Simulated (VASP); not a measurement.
# Sn3O (Pm-3m) in VASP: relaxation of cell and atoms with PBE+D3(BJ)

Aim: the relaxation of cell and atoms of Sn3O with PBE+D3(BJ).

All numbers are computed with VASP 6.6.1; they aren't measurements. Logs are shortened: lines on timing, memory, paths and dates and some standing lists are left out, and cuts for length are marked.

## Step 1: The cell of the first run

Symmetry: Pm-3m, No. 221, cubic system. The conventional cell has a = 3.600 Å, b = 3.600 Å, c = 3.600 Å, α = 90.00°, β = 90.00°, γ = 90.00°. Within 3.4 Å of O (site symmetry m-3m) lie 12 Sn at 2.55 Å. Within 3.4 Å of Sn (site symmetry 4/mmm) lie 4 O at 2.55 Å and 8 Sn at 2.55 Å.

## Step 2: Relaxation of cell and atoms, PBE+D3(BJ)

Contents of INCAR:

```
SYSTEM = Sn3O
PREC     = Accurate       ! precision mode
ENCUT    = 600            ! plane-wave cutoff, eV
EDIFF    = 1E-7           ! SCF threshold, eV
ISMEAR   = 0              ! smearing method
SIGMA    = 0.05           ! smearing width, eV
LREAL    = .False.        ! projectors in reciprocal space
LASPH    = .True.         ! aspherical terms in the spheres
NELM     = 120            ! most SCF steps
ALGO     = Normal         ! electronic algorithm
ISIF     = 3              ! what is computed and relaxed
LWAVE    = .False.        ! write WAVECAR
LCHARG   = .False.        ! write CHGCAR
GGA      = PE             ! functional
IVDW     = 12             ! dispersion correction
IBRION   = 2              ! ionic algorithm
NSW      = 80             ! ionic steps
EDIFFG   = -0.02          ! ionic threshold
GGA_COMPAT= .False.      
NELMIN   = 4
```

Contents of KPOINTS:

```
regular mesh
0
Gamma
  6 6 6
  0 0 0
```

Contents of POSCAR:

```
Sn3O
1.0
    3.6000000000      0.0000000000      0.0000000000
    0.0000000000      3.6000000000      0.0000000000
    0.0000000000      0.0000000000      3.6000000000
O Sn
1 3
Direct
    0.0000000000      0.0000000000      0.0000000000
    0.0000000000      0.5000000000      0.5000000000
    0.5000000000      0.0000000000      0.5000000000
    0.5000000000      0.5000000000      0.0000000000
```

Potentials or basis: VASP PAW PBE potentials, release 64 (O, Sn_d).

The run is started by

```sh
$ cat potpaw_PBE.64/O/POTCAR potpaw_PBE.64/Sn_d/POTCAR > POTCAR
$ mpirun -np 1 vasp_std > vasp.out
```

OUTCAR:

```text
SYSTEM = Sn3O
   PREC = Accurate
   ENCUT = 600
   EDIFF = 1E-7
   ISMEAR = 0
   LREAL = .False.
   LASPH = .True.
   NELM = 120
   ISIF = 3
   GGA = PE
   IVDW = 12
   IBRION = 2
   NSW = 80
   EDIFFG = -0.02
   NELMIN = 4
 IVDW          = 12

 ion  position               nearest neighbor table
   1  0.000  0.000  0.000-   2 2.55   3 2.55   4 2.55   2 2.55   3 2.55   2 2.55   4 2.55   2 2.55
                             3 2.55   4 2.55   3 2.55   4 2.55
   2  0.000  0.500  0.500-   1 2.55   3 2.55   4 2.55   1 2.55   4 2.55   1 2.55   3 2.55   1 2.55
                             3 2.55   4 2.55   4 2.55   3 2.55
   3  0.500  0.000  0.500-   1 2.55   2 2.55   4 2.55   1 2.55   4 2.55   2 2.55   4 2.55   4 2.55
                             1 2.55   2 2.55   1 2.55   2 2.55
   4  0.500  0.500  0.000-   1 2.55   2 2.55   3 2.55   2 2.55   3 2.55   1 2.55   3 2.55   3 2.55
                             1 2.55   2 2.55   2 2.55   1 2.55

  LATTYP: Found a simple cubic cell.
 ALAT       =     3.6000000000

  Lattice vectors:

 A1 = (   3.6000000000,   0.0000000000,   0.0000000000)
 A2 = (   0.0000000000,   3.6000000000,   0.0000000000)
 A3 = (   0.0000000000,   0.0000000000,   3.6000000000)

Analysis of symmetry for initial positions (statically):
=====================================================================
 Subroutine PRICEL returns:
 Original cell was already a primitive cell.

 Routine SETGRP: Setting up the symmetry group for a
 simple cubic supercell.

 Subroutine GETGRP returns: Found 48 space group operations
 (whereof 48 operations were pure point group operations)
 out of a pool of 48 trial point group operations.

The static configuration has the point symmetry O_h .

Analysis of symmetry for dynamics (positions and initial velocities):
=====================================================================
 Subroutine PRICEL returns:
 Original cell was already a primitive cell.

 Routine SETGRP: Setting up the symmetry group for a
 simple cubic supercell.

 Subroutine GETGRP returns: Found 48 space group operations
 (whereof 48 operations were pure point group operations)
 out of a pool of 48 trial point group operations.

The dynamic configuration has the point symmetry O_h .

 Subroutine INISYM returns: Found 48 space group operations
 (whereof 48 operations are pure point group operations),
 and found     1 'primitive' translations

----------------------------------------------------------------------------------------

                                     Primitive cell

  volume of cell :      46.6560

  direct lattice vectors                    reciprocal lattice vectors
     3.600000000  0.000000000  0.000000000     0.277777778  0.000000000  0.000000000
     0.000000000  3.600000000  0.000000000     0.000000000  0.277777778  0.000000000
     0.000000000  0.000000000  3.600000000     0.000000000  0.000000000  0.277777778

  length of vectors
     3.600000000  3.600000000  3.600000000     0.277777778  0.277777778  0.277777778

  position of ions in fractional coordinates (direct lattice)
     0.000000000  0.000000000  0.000000000
     0.000000000  0.500000000  0.500000000
     0.500000000  0.000000000  0.500000000
     0.500000000  0.500000000  0.000000000

  ion indices of the primitive-cell ions
   primitive index   ion index
                 1           1
                 2           2
                 3           3
                 4           4

----------------------------------------------------------------------------------------

 KPOINTS: regular mesh

Automatic generation of k-mesh.
 Grid dimensions read from file:
 generate k-points for:    6    6    6

 Generating k-lattice:

  Cartesian coordinates                     Fractional coordinates (reciprocal lattice)
     0.046296296  0.000000000  0.000000000     0.166666667  0.000000000  0.000000000
     0.000000000  0.046296296  0.000000000     0.000000000  0.166666667  0.000000000
     0.000000000  0.000000000  0.046296296     0.000000000  0.000000000  0.166666667

  Length of vectors
     0.046296296  0.046296296  0.046296296

  Shift w.r.t. Gamma in fractional coordinates (k-lattice)
     0.000000000  0.000000000  0.000000000

 Subroutine IBZKPT returns following result:
 ===========================================

 Found     20 irreducible k-points:

 Following reciprocal coordinates:
            Coordinates               Weight
  0.000000  0.000000  0.000000      1.000000
  0.166667  0.000000  0.000000      6.000000
  0.333333  0.000000  0.000000      6.000000
  0.500000  0.000000  0.000000      3.000000
  0.166667  0.166667  0.000000     12.000000
  0.333333  0.166667  0.000000     24.000000
[... 12 lines left out ...]
  0.500000  0.500000  0.333333      6.000000
  0.500000  0.500000  0.500000      1.000000
   k-points           NKPTS =     20   k-points in BZ     NKDIM =     20   number of bands    NBANDS=     28
   number of dos      NEDOS =    301   number of ions     NIONS =      4
   total plane-waves  NPLWV =  27000
   dimension x,y,z NGX =    30 NGY =   30 NGZ =   30
   dimension x,y,z NGXF=    60 NGYF=   60 NGZF=   60
   ions per type =               1   3
   NGX,Y,Z   is equivalent  to a cutoff of  13.85, 13.85, 13.85 a.u.
   NGXF,Y,Z  is equivalent  to a cutoff of  27.71, 27.71, 27.71 a.u.
 SYSTEM =  Sn3O
   PREC   = accura    normal or accurate (medium, high low for compatibility)
   ISTART =      0    job   : 0-new  1-cont  2-samecut
   ICHARG =      2    charge: 1-file 2-atom 10-const
   ISPIN  =      1    spin polarized calculation?
   LNONCOLLINEAR =      F non collinear calculations
   LSORBIT =      F    spin-orbit coupling
   LASPH  =      T    aspherical Exc in radial PAW
   ENCUT  =  600.0 eV  44.10 Ry    6.64 a.u.   7.19  7.19  7.19*2*pi/ulx,y,z
   NELM   =    120;   NELMIN=  4; NELMDL= -5     # of ELM steps
   EDIFF  = 0.1E-06   stopping-criterion for ELM
   LREAL  =      F    real-space projection
   EDIFFG = -.2E-01   stopping-criterion for IOM
   NSW    =     80    number of steps for IOM
   IBRION =      2    ionic relax: 0-MD 1-quasi-New 2-CG
   NFREE  =      1    steps in history (QN), initial steepest desc. (CG)
   ISIF   =      3    stress and relaxation
   ISYM   =      2    0-nonsym 1-usesym 2-fastsym
   POTIM  = 0.5000    time-step for ionic-motion
   TEBEG  =    0.0;   TEEND  =   0.0 temperature during run
   PSTRESS=    0.0 pullay stress
   NELECT =      48.0000    total number of electrons
   NUPDOWN=      -1.0000    fix difference up-down
   EMIN   =  10.00;   EMAX   =-10.00  energy-range for DOS
   EFERMI =   0.00;   METHOD = LEGACY
   ISMEAR =     0;   SIGMA  =   0.05  broadening in eV -4-tet -1-fermi 0-gaus
   EFERMI_NEDOS =   21; number of points for ismear=-14 and -15
   IALGO  =     38    algorithm
   IMIX   =      4    mixing-type and parameters
     AMIX     =   0.40;   BMIX     =  1.00
     AMIX_MAG =   1.60;   BMIX_MAG =  1.00
  volume/ion in A,a.u.               =      11.66        78.71
  Fermi-wavevector in a.u.,A,eV,Ry     =   1.652670  3.123093 37.161828  2.731317
  Thomas-Fermi vector in A             =   2.741239
   LORBIT       =      0    0 simple, 1 ext, 2 COOP (PROOUT), +10 PAW based schemes
   GGA     = PE    functional components
   LHFCALC =     F    Hartree Fock is set to
   AEXX    =    0.0000 exact exchange contribution
   IVDW    =    12    specifies the selected vdW correction
   LEPSILON=     F    determine dielectric tensor
   LRPA    =     F    only Hartree local field effects (RPA)
 conjugate gradient relaxation of ions
 non-spin polarized calculation
 Gauss-broadening in eV      SIGMA  =   0.05
  energy-cutoff  :      600.00
  volume of cell :       46.66
 maximum number of plane-waves:      1596
 NGX is ok and might be reduce to    30

--------------------------------------- Ionic step        1  -------------------------------------------

 number of electron      48.0000016 magnetization

 Free energy of the ion-electron system (eV)
  ---------------------------------------------------
  ext. energy  EPLUGINS =         0.00000000
  ---------------------------------------------------
  free energy    TOTEN  =        -3.42143309 eV

  energy without entropy =       -3.41751778  energy(sigma->0) =       -3.41947543

 E-fermi :  18.7383     XC(G=0): -13.9756

 val. band max:       18.7239935124   @ k =   0.5000   0.1667   0.1667
 cond. band min:      18.8860546948   @ k =   0.5000   0.3333   0.3333
 fundamental gap:      0.1620611824
 Fermi energy:        18.7382888543

 k-point     1 :       0.0000    0.0000    0.0000
  band No.  band energies     occupation
      1      -6.0617      2.00000
      2      -5.8492      2.00000
      3      -5.8492      2.00000
      4      -5.8492      2.00000
      5      -5.1853      2.00000
      6      -5.1853      2.00000
[... 1388 lines left out ...]
 POSITION                                       TOTAL-FORCE (eV/Angst)
 -----------------------------------------------------------------------------------
      0.00000      0.00000      0.00000        -0.000000      0.000000      0.000000
      0.00000      2.22731      2.22731         0.000000     -0.000000      0.000000
      2.22731     -0.00000      2.22731        -0.000000     -0.000000      0.000000
      2.22731      2.22731      0.00000        -0.000000      0.000000      0.000000
 -----------------------------------------------------------------------------------
    total drift:                                0.000000      0.000000     -0.000000

  FREE ENERGIE OF THE ION-ELECTRON SYSTEM (eV)
  ---------------------------------------------------
  free  energy   TOTEN  =       -17.0258378031 eV

  energy  without entropy=      -17.0224430739  energy(sigma->0) =      -17.02414044

--------------------------------------- Ionic step        5  -------------------------------------------

 number of electron      47.9999959 magnetization

 Free energy of the ion-electron system (eV)
  ---------------------------------------------------
  ext. energy  EPLUGINS =         0.00000000
  ---------------------------------------------------
  free energy    TOTEN  =       -15.70995611 eV

  energy without entropy =      -15.70650320  energy(sigma->0) =      -15.70822966

 E-fermi :   8.2552     XC(G=0): -10.7116

 val. band max:        8.2226752089   @ k =   0.3333   0.3333   0.0000
 cond. band min:       8.2575863687   @ k =   0.5000   0.3333   0.0000
 fundamental gap:      0.0349111598
 Fermi energy:         8.2552433034

 k-point     1 :       0.0000    0.0000    0.0000
  band No.  band energies     occupation
      1     -13.7934      2.00000
      2     -13.7934      2.00000
      3     -13.7934      2.00000
      4     -13.7357      2.00000
      5     -13.6800      2.00000
      6     -13.6800      2.00000
[... 635 lines left out ...]
 POSITION                                       TOTAL-FORCE (eV/Angst)
 -----------------------------------------------------------------------------------
      0.00000      0.00000      0.00000        -0.000000      0.000000      0.000000
      0.00000      2.19259      2.19259         0.000000     -0.000000      0.000000
      2.19259     -0.00000      2.19259        -0.000000     -0.000000      0.000000
      2.19259      2.19259      0.00000        -0.000000     -0.000000      0.000000
 -----------------------------------------------------------------------------------
    total drift:                                0.000000      0.000000     -0.000000

  FREE ENERGIE OF THE ION-ELECTRON SYSTEM (eV)
  ---------------------------------------------------
  free  energy   TOTEN  =       -17.0688551626 eV

  energy  without entropy=      -17.0654022433  energy(sigma->0) =      -17.06712870

 reached required accuracy - stopping structural energy minimisation
```

Run time: 3.7 min. Hardware: 1 thread of Intel Xeon 8481C, shared host; peak memory 0.19 GiB.

Results:

* Free energy: -17.0689 eV
* Relaxed volume: 21.08 Å³/atom
* Relaxed cell: a = 4.385 Å, b = 4.385 Å, c = 4.385 Å, α = 90.00°, β = 90.00°, γ = 90.00°
* Space group after relaxing (to 0.1 Å): Pm-3m (No. 221)
* Energy gained by relaxing: 2804.6 meV/atom
* Ionic steps: 5
* Pressure after relaxing: 0.0 GPa
* Band gap on the k mesh: zero (bands 24 and 25 overlap by 1.26 eV)
* Dispersion energy per atom: -0.340 eV

Step by step:
```csv
step,energy change (eV),largest force (eV/Å),pressure (GPa),volume (Å³)
1,0.0000,0.0000,163.69,46.66
2,-2.6518,0.0000,-18.77,182.25
3,-11.0737,0.0000,-5.76,91.97
4,-11.1753,0.0000,-3.29,88.40
5,-11.2183,0.0000,0.02,84.33
```

Final structure:
```
CELL_PARAMETERS angstrom
4.38519 0.00000 0.00000
0.00000 4.38519 0.00000
0.00000 0.00000 4.38519
ATOMIC_POSITIONS crystal
O 0.00000 0.00000 0.00000
Sn 0.00000 0.50000 0.50000
Sn 0.50000 0.00000 0.50000
Sn 0.50000 0.50000 0.00000
```

Caveat: the volume moved by over 15 % at a fixed basis, so the end points are rough; spin-orbit coupling is left out, which moves the levels of the heavy elements.

The gap in the log of VASP goes by the Fermi energy; the results here count the filled bands.